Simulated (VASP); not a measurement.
Input of a VASP 6.6.1 run:

Contents of INCAR:

```
  ALGO = Normal
  DIPOL = 0.5 0.5 0.291
  EDIFF = 1E-6
  ENCUT = 520
  GGA = PE
  GGA_COMPAT = False
  IDIPOL = 3
  ISIF = 2
  ISMEAR = 0
  ISPIN = 2
  IVDW = 12
  LASPH = True
  LCHARG = True
  LDIPOL = True
  LELF = True
  LMAXMIX = 4
  LORBIT = 11
  LREAL = False
  LVACPOTAV = True
  LVHAR = True
  LWAVE = False
  MAGMOM = 0 0 0 2
  NBANDS = 26
  NELM = 200
  NELMDL = -8
  PREC = Accurate
  SIGMA = 0.1
```

Contents of KPOINTS:

```
k-points
0
Gamma
  9 9 1
```

POSCAR

```
TaO3
1.0
    3.0290624782      0.0000000000      0.0000000000
   -1.5145312391      2.6232450558      0.0000000000
    0.0000000000      0.0000000000     19.2535936247
Ta O
1 3
Direct
    0.0000000000      0.0000000000      0.2662773980
    0.3333333333      0.6666666667      0.3248013720
    0.6666666667      0.3333333333      0.2077534240
    0.8888888889      0.1111111111      0.3632357554
```

Potentials or basis: VASP PAW PBE potentials, release 64 (Ta_pv, O).

Command:

```bash
$ cat potpaw_PBE.64/Ta_pv/POTCAR potpaw_PBE.64/O/POTCAR > POTCAR
$ mpirun -np 1 vasp_std > vasp.out
```

Problem. What does it give for the dispersion energy per atom?

Solution. -0.139 eV.

Problem. Predict the site moments.

Solution. Ta +0.11; O +0.03, +0.02, +0.16 μB.

Problem. What does it give for the largest force?

Solution. 2.423 eV/Å.

Forces in eV/Å, atoms in the order of the input:
```
Ta   0.955 -0.551  0.865
O   -0.874  0.504 -2.203
O   -0.524  0.303  0.223
O    0.443 -0.256  1.115
```

Caveat: a moment this small can come from the mesh or the smearing.

Timing: the PBE+D3(BJ) single point behind this (4 atoms in its input) took 8.3 min (wall time) on one MPI rank of virtual AMD Turin. The host was shared with other jobs.
